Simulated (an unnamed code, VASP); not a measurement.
NaC18: VASP beside the unnamed code

```
C Na
1.0
     7.39800    0.00000    0.00000
    -3.69900    6.40686    0.00000
     0.00000    0.00000   13.00000
C Na
18 1
Cartesian
  -0.0630 0.0269 1.0063
  1.1745 0.7414 1.0093
  -1.3009 2.1711 1.0055
  -0.0631 2.8854 1.0086
  -2.5299 4.3033 1.0240
  -1.2973 5.0149 1.0236
  2.4062 0.0297 1.0237
  3.6352 0.7442 1.0240
  1.1744 2.1706 1.0104
  2.4064 2.8819 1.0243
  -0.0639 4.3081 1.0237
  1.1693 5.0152 1.0240
  4.8647 0.0301 1.0218
  6.0974 0.7416 1.0037
  3.6353 2.1675 1.0235
  4.8644 2.8819 1.0219
  2.4020 4.3036 1.0234
  3.6352 5.0109 1.0226
  -0.0860 1.4476 3.1557
```

Alike in both runs: functional PBE; k mesh 2 × 2 × 1; occupations fermi-dirac, width 0.05 eV; collinear spin.

The unnamed code relaxed the structure, and its values are those at the end. VASP's run is a single point on that final structure, the one shown.

|  | VASP | unnamed code |
| --- | --- | --- |
| version | VASP 6.6.1 | unnamed code |
| potentials or method | VASP PAW PBE potentials, release 64 (C, Na_pv) | scalar-relativistic, plane waves, PAW |
| plane-wave cutoff (eV) | 520 | 420 |
| valence electrons in the cell | 79 | 81 |

```csv
,VASP,unnamed code,unnamed code less VASP
rms of the force components (eV/Å),0.008,0.008,-0.0001
net moment per atom (μB),0.00,0.00,0.000
```

With one functional, cell and mesh, what is left measures potentials, basis and numerics. VASP's potentials hold 79 valence electrons a cell and the unnamed code's 81, so a difference there can come from the potentials and not from the codes. The unnamed code's warnings: filled band counts differ across k points, seeded moment not kept.

The k mesh is coarse, so the values compare programs but aren't converged.

How long it took:

|  | VASP | unnamed code |
| --- | --- | --- |
| wall time | not given | 124 s |
| run on | 1 core | 2 threads |
| processor | AMD EPYC 9R45 (Zen 5) | Arm Neoverse V2 |
| launch command | `mpirun -np 1 vasp_std > vasp.out` | `dft run input.yaml --threads 2 --pin off --max-ram 5120MiB --backend cpu --events-out ev --progress --plain --runs-dir out` |

Each run was timed once on a host shared with other jobs, which can slow it. The unnamed code's time covers its whole relaxation, of 14 steps. The unnamed code was a development build.
